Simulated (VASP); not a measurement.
Crystal: Mg7Se.

```
CELL_PARAMETERS angstrom
3.52723 0.00000 0.00000
-1.76362 3.05467 0.00000
0.00000 0.00000 17.77562
ATOMIC_POSITIONS crystal
Mg 0.33333 0.66667 0.36560
Mg 0.00000 0.00000 0.50000
Mg 0.66667 0.33333 0.63440
Mg 0.66667 0.33333 0.90426
Mg 0.00000 0.00000 0.76728
Mg 0.33333 0.66667 0.09574
Mg 0.00000 0.00000 0.23272
Se 0.00000 0.00000 0.00000
```

| Property | Result |
| --- | --- |
| Program | VASP 6.6.1 |
| Task | relaxation of cell and atoms |
| Functional | PBE |
| Potentials or basis | VASP PAW PBE potentials, release 64 (Mg, Se) |
| Cutoff | 600 eV |
| k mesh | 12 × 12 × 2 |
| Occupations | gaussian, width 0.1 eV |
| Spin | no spin polarisation |

At the start: pressure 0.4 GPa; volume 23.94 Å³/atom.

Problem. How do energy, volume and symmetry change on relaxing?

Solution. Over 13 steps the energy falls by 4.1 meV/atom and the volume is 24.12 Å³/atom (+0.7 %); space group P-3m1 (No. 164, to 0.1 Å) before and after.

The path:
| step | energy change (eV) | largest force (eV/Å) | pressure (GPa) | volume (Å³) |
| --- | --- | --- | --- | --- |
| 1 | 0.0000 | 0.1007 | 0.36 | 191.52 |
| 2 | -0.0171 | 0.0971 | -0.02 | 193.01 |
| 3 | -0.0221 | 0.1401 | -0.36 | 194.40 |
| 4 | -0.0269 | 0.0763 | -0.11 | 193.11 |
| 5 | -0.0276 | 0.0751 | 0.04 | 192.37 |
| 6 | -0.0290 | 0.0654 | 0.07 | 192.43 |
| 7 | -0.0304 | 0.0424 | 0.12 | 192.57 |
| 8 | -0.0314 | 0.0351 | 0.01 | 193.15 |
| 9 | -0.0319 | 0.0338 | -0.12 | 193.86 |
| 10 | -0.0325 | 0.0281 | -0.08 | 193.53 |
| 11 | -0.0329 | 0.0200 | 0.00 | 193.08 |
| 12 | -0.0330 | 0.0128 | 0.03 | 193.01 |
| 13 | -0.0330 | 0.0073 | 0.04 | 192.96 |

Final structure:
```xyz
8
Lattice="3.4994 0.0000 0.0000 -1.7497 3.0306 0.0000 0.0000 0.0000 18.1950" Properties=species:S:1:pos:R:3 pbc="T T T"
Mg    0.0000    2.0204    6.6220
Mg    0.0000    0.0000    9.0975
Mg    1.7497    1.0102   11.5730
Mg    1.7497    1.0102   16.4874
Mg    3.4994    0.0000   14.0277
Mg    0.0000    2.0204    1.7076
Mg   -1.7497    3.0306    4.1674
Se    0.0000    0.0000    0.0000
```

Time and hardware: the PBE cell relaxation behind this (8 atoms in its input) needed 21 min of wall time on one MPI rank of Intel Xeon Platinum 8259CL (Skylake/Cascade Lake). Launch command: `mpirun -np 1 vasp_std > vasp.out`. The host was shared with other jobs, which can slow a run.
